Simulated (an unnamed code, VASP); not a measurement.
# Two plane-wave programs on Hf2N

```xyz
6
Lattice="5.2955 0.0000 0.0000 0.0000 4.5012 0.0000 0.0000 0.0000 3.2274" Properties=species:S:1:pos:R:3 pbc="T T T"
Hf    1.5646    1.3299    0.0000
Hf    3.7309    3.1713    0.0000
Hf    4.2124    0.9207    1.6137
Hf    1.0831    3.5805    1.6137
N     0.0000    0.0000    0.0000
N     2.6478    2.2506    1.6137
```

Change from the starting cell: strain -0.1500 x Voigt [0, 1, 0, 0, 0, 0], atoms carried along.

Alike in both runs: task single point; functional PBEsol; k mesh 10 × 10 × 14; occupations gaussian, width 0.15 eV; no spin polarisation.

|  | VASP | unnamed code |
| --- | --- | --- |
| version | VASP 6.6.1 | unnamed code |
| potentials or method | VASP PAW PBE potentials, release 64 (Hf_pv, N) | scalar-relativistic, plane waves, PAW |
| plane-wave cutoff (eV) | 520 | 420 |
| valence electrons in the cell | 50 | 114 |

```csv
,VASP,unnamed code,unnamed code less VASP
gap on the k mesh at the Fermi level (eV),none,none,-
pressure (GPa),45.0,45.6,+0.64
"traceless stress, the component that is largest in VASP (GPa)",25.28,25.21,-0.075
rms of the force components (eV/Å),0.338,0.338,+0.0001
```

VASP's potentials were made for PBE, not for PBEsol. Atom by atom the forces differ by 0.009 eV/Å (rms over components). A gap of «none» marks a metal or a gap that the smearing closes. Both programs put the cell under a high pressure, so it lies far from rest at this level. VASP's potentials hold 50 valence electrons a cell and the unnamed code's 114, so a difference there can come from the potentials and not from the codes.

Neither program's run includes spin-orbit coupling.

Run times:

|  | VASP | unnamed code |
| --- | --- | --- |
| wall time | not given | 23 s |
| run on | 1 core | 1 thread |
| processor | AMD EPYC 9R45 (Zen 5) | AMD EPYC 9R45 (Zen 5) |
| launch command | `mpirun -np 1 vasp_std > vasp.out` | `dft run input.yaml --threads 1 --pin off --max-ram 2560MiB --backend cpu --events-out ev --progress --plain --runs-dir out` |

Each time is that of a single run on a host shared with other jobs, which can slow it. A time includes anything else that the run computed. The unnamed code was a development build. These times show the scale of the cost.
